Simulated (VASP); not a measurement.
# Al in VASP: relaxation of the atoms with r2SCAN+D3(BJ)

Aim: the relaxation of the atoms of Al with r2SCAN+D3(BJ).

Everything below comes from runs of VASP 6.6.1. Logs are shortened: lines on timing, memory, paths and dates and some standing lists are left out, and cuts for length are marked.

## Step 1: The cell of the first run

The cell holds a slab with vacuum, 27 atoms: a = 8.591 Å, b = 8.591 Å, c = 16.677 Å, α = 90.00°, β = 90.00°, γ = 60.00°.

## Step 2: Relaxation of the atoms, r2SCAN+D3(BJ)

File POSCAR:

```
Al
1.0
    8.5913470000      0.0000000000      0.0000000000
    4.2956740000      7.4403250000      0.0000000000
    0.0000000000      0.0000000000     16.6765370000
Al
27
Selective dynamics
Direct
    0.1111111000      0.1111111000      0.0599645000  F F F
    0.4444444000      0.1111111000      0.0599645000  F F F
    0.7777778000      0.1111111000      0.0599645000  F F F
    0.1111111000      0.4444444000      0.0599645000  F F F
    0.4444444000      0.4444444000      0.0599645000  F F F
    0.7777778000      0.4444444000      0.0599645000  F F F
    0.1111111000      0.7777778000      0.0599645000  F F F
    0.4444444000      0.7777778000      0.0599645000  F F F
    0.7777778000      0.7777778000      0.0599645000  F F F
   -0.1111111000      0.2222222000      0.2001776000  T T T
    0.2222222000      0.2222222000      0.2001776000  T T T
    0.5555556000      0.2222222000      0.2001776000  T T T
   -0.1111111000      0.5555556000      0.2001776000  T T T
    0.2222222000      0.5555556000      0.2001776000  T T T
    0.5555556000      0.5555556000      0.2001776000  T T T
   -0.1111111000      0.8888889000      0.2001776000  T T T
    0.2222222000      0.8888889000      0.2001776000  T T T
    0.5555556000      0.8888889000      0.2001776000  T T T
    0.0000000000      0.0000000000      0.3403906000  T T T
    0.3333333000      0.0000000000      0.3403906000  T T T
    0.6666667000      0.0000000000      0.3403906000  T T T
    0.0000000000      0.3333333000      0.3403906000  T T T
    0.3333333000      0.3333333000      0.3403906000  T T T
    0.6666667000      0.3333333000      0.3403906000  T T T
    0.0000000000      0.6666667000      0.3403906000  T T T
    0.3333333000      0.6666667000      0.3403906000  T T T
    0.6666667000      0.6666667000      0.3403906000  T T T
```

File INCAR.step1:

```
SYSTEM = Al
PREC = Accurate
ENCUT = 520
ISMEAR = -1
SIGMA = 0.15
LREAL = Auto
LASPH = .TRUE.
NELM = 100
GGA = PE
ALGO = Normal
EDIFF = 1E-4
LWAVE = .TRUE.
LCHARG = .FALSE.
```

File INCAR.step2:

```
SYSTEM = Al
PREC = Accurate
ENCUT = 520
EDIFF = 1E-6
ISMEAR = -1
SIGMA = 0.15
LREAL = Auto
LASPH = .TRUE.
NELM = 100
ALGO = Normal
ISIF = 2
LWAVE = .FALSE.
LCHARG = .FALSE.
METAGGA = R2SCAN
LMIXTAU = .TRUE.
IVDW = 12
VDW_S6 = 1.0
VDW_S8 = 0.78981345
VDW_A1 = 0.49484001
VDW_A2 = 5.73083694
IBRION = 2
NSW = 45
EDIFFG = -0.08
ISTART = 1
```

File KPOINTS:

```
Automatic mesh
0
G
  2 2 1
  0 0 0
```

Potentials or basis: VASP PAW PBE potentials, release 64 (Al).

The run is started by

```console
$ cat potpaw_PBE.64/Al/POTCAR > POTCAR
$ cp INCAR.step1 INCAR
$ mpirun -np 1 vasp_std > vasp.out
$ cp INCAR.step2 INCAR
$ mpirun -np 1 vasp_std > vasp.out
```

OUTCAR:

```text
SYSTEM = Al
   PREC = Accurate
   ENCUT = 520
   EDIFF = 1E-6
   ISMEAR = -1
   LREAL = Auto
   LASPH = .TRUE.
   NELM = 100
   ISIF = 2
   METAGGA = R2SCAN
   IVDW = 12
   IBRION = 2
   NSW = 45
   EDIFFG = -0.08
   ISTART = 1
 IVDW          = 12

 ion  position               nearest neighbor table
   1  0.111  0.111  0.060-   6 2.86   8 2.86   2 2.86   3 2.86   7 2.86   4 2.86  10 2.86  17 2.86
                            11 2.86
   2  0.444  0.111  0.060-   4 2.86   1 2.86   5 2.86   8 2.86   9 2.86  11 2.86  18 2.86   3 2.86
                            12 2.86
   3  0.778  0.111  0.060-   7 2.86   1 2.86   6 2.86   9 2.86   5 2.86  12 2.86  16 2.86  10 2.86
                             2 2.86
   4  0.111  0.444  0.060-   2 2.86   5 2.86   6 2.86   1 2.86   9 2.86  13 2.86  11 2.86   7 2.86
                            14 2.86
   5  0.444  0.444  0.060-   4 2.86   2 2.86   3 2.86   7 2.86  14 2.86  12 2.86   6 2.86   8 2.86
                            15 2.86
   6  0.778  0.444  0.060-   1 2.86   4 2.86   3 2.86  15 2.86  10 2.86   8 2.86   5 2.86   9 2.86
                            13 2.86
   7  0.111  0.778  0.060-   3 2.86   8 2.86   9 2.86   1 2.86   5 2.86  16 2.86  14 2.86  17 2.86
                             4 2.86
   8  0.444  0.778  0.060-   1 2.86   7 2.86   2 2.86  17 2.86  15 2.86   6 2.86   9 2.86   5 2.86
                            18 2.86
   9  0.778  0.778  0.060-   7 2.86   3 2.86   2 2.86   4 2.86  18 2.86  13 2.86  16 2.86   8 2.86
[... 44 lines left out ...]
 A1 = (  -4.2956740000,  -7.4403250000,   0.0000000000)
 A2 = (   8.5913470000,   0.0000000000,   0.0000000000)
 A3 = (   0.0000000000,   0.0000000000,  16.6765370000)

Analysis of symmetry for initial positions (statically):
=====================================================================
 Subroutine PRICEL returns following result:

  LATTYP: Found a hexagonal cell.
 ALAT       =     2.8637822011
 C/A-ratio  =     5.8232560401
[... 12 lines left out ...]
 Subroutine GETGRP returns: Found 12 space group operations
 (whereof  6 operations were pure point group operations)
 out of a pool of 24 trial point group operations.

The static configuration has the point symmetry C_3v.
 The point group associated with its full space group is D_3d.

Analysis of symmetry for dynamics (positions and initial velocities):
=====================================================================
 Subroutine PRICEL returns following result:

  LATTYP: Found a hexagonal cell.
 ALAT       =     2.8637822011
 C/A-ratio  =     5.8232560401
[... 12 lines left out ...]
 Subroutine GETGRP returns: Found 12 space group operations
 (whereof  6 operations were pure point group operations)
 out of a pool of 24 trial point group operations.

The dynamic configuration has the point symmetry C_3v.
 The point group associated with its full space group is D_3d.

Analysis of constrained symmetry for selective dynamics:
=====================================================================
 Subroutine PRICEL returns following result:

  LATTYP: Found a hexagonal cell.
 ALAT       =     2.8637822011
 C/A-ratio  =     5.8232560401
[... 12 lines left out ...]
 Subroutine GETGRP returns: Found  6 space group operations
 (whereof  6 operations were pure point group operations)
 out of a pool of 24 trial point group operations.

The constrained configuration has the point symmetry C_3v.

 Subroutine INISYM returns: Found  6 space group operations
 (whereof  6 operations are pure point group operations),
 and found     9 'primitive' translations

----------------------------------------------------------------------------------------

                                     Primitive cell

  volume of cell :     118.4449

  direct lattice vectors                    reciprocal lattice vectors
    -1.431891190 -2.480108085  0.000000000     0.000000000 -0.403208234  0.000000000
     2.863782047  0.000000000  0.000000000     0.349188585 -0.201604140  0.000000000
     0.000000000  0.000000000 16.676537000     0.000000000  0.000000000  0.059964488

  length of vectors
     2.863782201  2.863782047 16.676537000     0.403208234  0.403208255  0.059964488

  position of ions in fractional coordinates (direct lattice)
     0.666666667  0.333333333  0.059964500
     0.333333333  0.666666667  0.200177600
     0.000000000  0.000000000  0.340390600

  ion indices of the primitive-cell ions
   primitive index   ion index
                 1           1
                 2          11
                 3          19

----------------------------------------------------------------------------------------

 KPOINTS: Automatic mesh

Automatic generation of k-mesh.
 Grid dimensions read from file:
 generate k-points for:    2    2    1

 Generating k-lattice:

  Cartesian coordinates                     Fractional coordinates (reciprocal lattice)
     0.058198092 -0.033600687  0.000000000     0.500000000  0.000000000  0.000000000
     0.000000000  0.067201366  0.000000000     0.000000000  0.500000000  0.000000000
     0.000000000  0.000000000  0.059964488     0.000000000  0.000000000  1.000000000

  Length of vectors
     0.067201369  0.067201366  0.059964488

  Shift w.r.t. Gamma in fractional coordinates (k-lattice)
     0.000000000  0.000000000  0.000000000

 Subroutine IBZKPT returns following result:
 ===========================================

 Found      2 irreducible k-points:

 Following reciprocal coordinates:
            Coordinates               Weight
  0.000000  0.000000  0.000000      1.000000
  0.500000 -0.000000  0.000000      3.000000
   k-points           NKPTS =      2   k-points in BZ     NKDIM =      2   number of bands    NBANDS=     54
   number of dos      NEDOS =    301   number of ions     NIONS =     27
   total plane-waves  NPLWV = 516096
   dimension x,y,z NGX =    64 NGY =   64 NGZ =  126
   dimension x,y,z NGXF=   128 NGYF=  128 NGZF=  252
   ions per type =              27
   NGX,Y,Z   is equivalent  to a cutoff of  12.38, 12.38, 12.56 a.u.
   NGXF,Y,Z  is equivalent  to a cutoff of  24.77, 24.77, 25.12 a.u.
 SYSTEM =  Al
   PREC   = accura    normal or accurate (medium, high low for compatibility)
   ISTART =      1    job   : 0-new  1-cont  2-samecut
   ICHARG =      0    charge: 1-file 2-atom 10-const
   ISPIN  =      1    spin polarized calculation?
   LNONCOLLINEAR =      F non collinear calculations
   LSORBIT =      F    spin-orbit coupling
   LASPH  =      T    aspherical Exc in radial PAW
   ENCUT  =  520.0 eV  38.22 Ry    6.18 a.u.  15.97 15.97 31.01*2*pi/ulx,y,z
   NELM   =    100;   NELMIN=  2; NELMDL=  0     # of ELM steps
   EDIFF  = 0.1E-05   stopping-criterion for ELM
   LREAL  =      T    real-space projection
   EDIFFG = -.8E-01   stopping-criterion for IOM
   NSW    =     45    number of steps for IOM
   IBRION =      2    ionic relax: 0-MD 1-quasi-New 2-CG
   NFREE  =      1    steps in history (QN), initial steepest desc. (CG)
   ISIF   =      2    stress and relaxation
   ISYM   =      2    0-nonsym 1-usesym 2-fastsym
   POTIM  = 0.5000    time-step for ionic-motion
   TEBEG  =    0.0;   TEEND  =   0.0 temperature during run
   PSTRESS=    0.0 pullay stress
   NELECT =      81.0000    total number of electrons
   NUPDOWN=      -1.0000    fix difference up-down
   EMIN   =  10.00;   EMAX   =-10.00  energy-range for DOS
   EFERMI =   0.00;   METHOD = LEGACY
   ISMEAR =    -1;   SIGMA  =   0.15  broadening in eV -4-tet -1-fermi 0-gaus
   EFERMI_NEDOS =   21; number of points for ismear=-14 and -15
   IALGO  =     38    algorithm
   IMIX   =      4    mixing-type and parameters
     AMIX     =   0.40;   BMIX     =  1.00
     AMIX_MAG =   1.60;   BMIX_MAG =  1.00
  volume/ion in A,a.u.               =      39.48       266.44
  Fermi-wavevector in a.u.,A,eV,Ry     =   0.693399  1.310335  6.541719  0.480803
  Thomas-Fermi vector in A             =   1.775602
   LORBIT       =      0    0 simple, 1 ext, 2 COOP (PROOUT), +10 PAW based schemes
   METAGGA = R2SCAN    functional components
   LHFCALC =     F    Hartree Fock is set to
   AEXX    =    0.0000 exact exchange contribution
   IVDW    =    12    specifies the selected vdW correction
   LEPSILON=     F    determine dielectric tensor
   LRPA    =     F    only Hartree local field effects (RPA)
 conjugate gradient relaxation of ions
 non-spin polarized calculation
  energy-cutoff  :      520.00
  volume of cell :     1066.00
 maximum number of plane-waves:     28672
 NGX is ok and might be reduce to    64

--------------------------------------- Ionic step        1  -------------------------------------------

 number of electron      81.0000000 magnetization

 Free energy of the ion-electron system (eV)
  ---------------------------------------------------
  ext. energy  EPLUGINS =         0.00000000
  ---------------------------------------------------
  free energy    TOTEN  =      -175.45018434 eV

  energy without entropy =     -174.28315552  energy(sigma->0) =     -174.86666993

------------------------ aborting loop because EDIFF is reached ----------------------------------------

 Edisp (eV)   -2.62464

 E8    (eV) :    -0.9803
[... 446 lines left out ...]
--------------------------------------- Ionic step        8  -------------------------------------------

 number of electron      81.0000000 magnetization

 Free energy of the ion-electron system (eV)
  ---------------------------------------------------
  ext. energy  EPLUGINS =         0.00000000
  ---------------------------------------------------
  free energy    TOTEN  =      -175.48412451 eV

  energy without entropy =     -174.29996911  energy(sigma->0) =     -174.89204681

 E-fermi :   0.8358     XC(G=0):  -5.4934

 val. band max:        0.7357871636   @ k =   0.5000  -0.0000   0.0000
 cond. band min:       0.8893748826   @ k =   0.0000   0.0000   0.0000
 fundamental gap:      0.1535877190
 Fermi energy:         0.8357626914

 k-point     1 :       0.0000    0.0000    0.0000
  band No.  band energies     occupation
      1     -10.2363      2.00000
      2      -8.3339      2.00000
      3      -7.4293      2.00000
      4      -7.4293      2.00000
      5      -7.4293      2.00000
      6      -7.4293      2.00000
[... 44 lines left out ...]
     51       2.5866      0.00002
     52       2.5866      0.00002

 k-point     2 :       0.5000   -0.0000    0.0000
  band No.  band energies     occupation
      1      -9.5293      2.00000
      2      -9.5292      2.00000
      3      -8.1257      2.00000
      4      -8.1257      2.00000
      5      -7.6325      2.00000
      6      -7.6325      2.00000
[... 44 lines left out ...]
     51       2.7628      0.00001
     52       2.7628      0.00001
 [bands above 52 left out]

------------------------ aborting loop because EDIFF is reached ----------------------------------------

 Edisp (eV)   -2.64633

 E8    (eV) :    -0.9894
[... 50 lines left out ...]
  FREE ENERGIE OF THE ION-ELECTRON SYSTEM (eV)
  ---------------------------------------------------
  free  energy   TOTEN  =      -178.1304502526 eV

  energy  without entropy=     -176.9462948548  energy(sigma->0) =     -177.53837255

 reached required accuracy - stopping structural energy minimisation
```

It took 44 min on 1 thread of Intel Xeon 6975P-C (Granite Rapids), shared host; peak memory 1.2 GiB.

Results:

```
Free energy                : -178.1305 eV
Energy gained by relaxing  : 2.1 meV/atom
Ionic steps                : 8
Band gap on the k mesh     : zero (an odd number of electrons rules out a gap without spin polarisation)
Dispersion energy per atom : -0.098 eV
```

Step by step:
```csv
step,energy change (eV),largest force on free atoms (eV/Å),pressure (GPa)
1,0.0000,0.1250,-2.55
2,-0.0063,0.1058,-2.52
3,-0.0189,0.0847,-2.45
4,-0.0192,0.2148,-2.29
5,-0.0233,0.1472,-2.37
6,-0.0292,0.1333,-2.35
7,-0.0435,0.0899,-2.28
8,-0.0556,0.0029,-2.13
```

Final structure:
```yaml
crystal:
  lattice:
    - [8.59135, 0.00000, 0.00000]
    - [4.29567, 7.44032, 0.00000]
    - [0.00000, 0.00000, 16.67654]
  atoms:
    - { symbol: Al, position: [0.11111, 0.11111, 0.05996] }
    - { symbol: Al, position: [0.44444, 0.11111, 0.05996] }
    - { symbol: Al, position: [0.77778, 0.11111, 0.05996] }
    - { symbol: Al, position: [0.11111, 0.44444, 0.05996] }
    - { symbol: Al, position: [0.44444, 0.44444, 0.05996] }
    - { symbol: Al, position: [0.77778, 0.44444, 0.05996] }
    - { symbol: Al, position: [0.11111, 0.77778, 0.05996] }
    - { symbol: Al, position: [0.44444, 0.77778, 0.05996] }
    - { symbol: Al, position: [0.77778, 0.77778, 0.05996] }
    - { symbol: Al, position: [0.88889, 0.22222, 0.19737] }
    - { symbol: Al, position: [0.22222, 0.22222, 0.19737] }
    - { symbol: Al, position: [0.55556, 0.22222, 0.19737] }
    - { symbol: Al, position: [0.88889, 0.55556, 0.19737] }
    - { symbol: Al, position: [0.22222, 0.55556, 0.19737] }
    - { symbol: Al, position: [0.55556, 0.55556, 0.19737] }
    - { symbol: Al, position: [0.88889, 0.88889, 0.19737] }
    - { symbol: Al, position: [0.22222, 0.88889, 0.19737] }
    - { symbol: Al, position: [0.55556, 0.88889, 0.19737] }
    - { symbol: Al, position: [0.00000, 0.00000, 0.33479] }
    - { symbol: Al, position: [0.33333, 0.00000, 0.33479] }
    - { symbol: Al, position: [0.66667, 0.00000, 0.33479] }
    - { symbol: Al, position: [0.00000, 0.33333, 0.33479] }
    - { symbol: Al, position: [0.33333, 0.33333, 0.33479] }
    - { symbol: Al, position: [0.66667, 0.33333, 0.33479] }
    - { symbol: Al, position: [0.00000, 0.66667, 0.33479] }
    - { symbol: Al, position: [0.33333, 0.66667, 0.33479] }
    - { symbol: Al, position: [0.66667, 0.66667, 0.33479] }
```

Caveat: the k points lie up to 0.42 Å⁻¹ apart, too coarse for converged energies and pressures of a metal; there is no dipole correction, which matters where the two faces differ; the PAW data sets were made with another functional, which shifts forces and pressure a little.

The gap in the log of VASP goes by the Fermi energy; the results here count the filled bands.